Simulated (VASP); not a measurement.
A run of VASP 6.6.1 is set up as follows.

File INCAR:

```
PREC = Accurate ; ENCUT = 600
EDIFF = 1E-6 ; ISMEAR = 0
SIGMA = 0.2 ; LREAL = F
LASPH = T ; NELM = 120
ALGO = Normal ; ISIF = 2
LWAVE = F ; LCHARG = F
GGA = PE ; NBANDS = 26
GGA_COMPAT = F
```

File KPOINTS:

```
Automatic mesh
0
Gamma
  4 4 2
```

File POSCAR:

```
Al3Si2N3
1.0
    4.0053647717      0.0000000000      0.0000000000
    0.0000000000      4.0053647717      0.0000000000
    0.0000000000      0.0000000000      6.7062210371
Al Si N
3 2 3
Direct
    0.0000000000      0.5000000000      0.5000000000
    0.5000000000      0.0000000000      0.5000000000
    0.5000000000      0.5000000000      0.0000000000
    0.0000000000      0.0000000000      0.2537256589
    0.0000000000      0.0000000000      0.7462743411
    0.0000000000      0.5000000000      0.0000000000
    0.5000000000      0.0000000000      0.0000000000
    0.0000000000      0.0000000000      0.0000000000
```

Potentials or basis: VASP PAW PBE potentials, release 64 (Al, Si, N).

Launch:

```sh
$ cat potpaw_PBE.64/Al/POTCAR potpaw_PBE.64/Si/POTCAR potpaw_PBE.64/N/POTCAR > POTCAR
$ mpirun -np 1 vasp_std > vasp.out
```

**Question.** Estimate the band gap on the k mesh.

**Answer.** Zero (bands 16 and 17 overlap by 2.15 eV).

**Question.** Estimate the pressure.

**Answer.** 0.1 GPa.

Forces in eV/Å, atoms in the order of the input:
```
Al   0.000  0.000  0.000
Al   0.000  0.000  0.000
Al   0.000  0.000  0.000
Si   0.000  0.000 -0.003
Si   0.000  0.000  0.003
N    0.000  0.000  0.000
N    0.000  0.000  0.000
N    0.000  0.000  0.000
```

Caveat: the k points lie up to 0.47 Å⁻¹ apart, too coarse for converged energies and pressures of a metal.

Time and hardware: the PBE single point behind this (8 atoms in its input) took 19 s (wall time) on one MPI rank of Intel Xeon 8481C. The host was shared with other jobs.
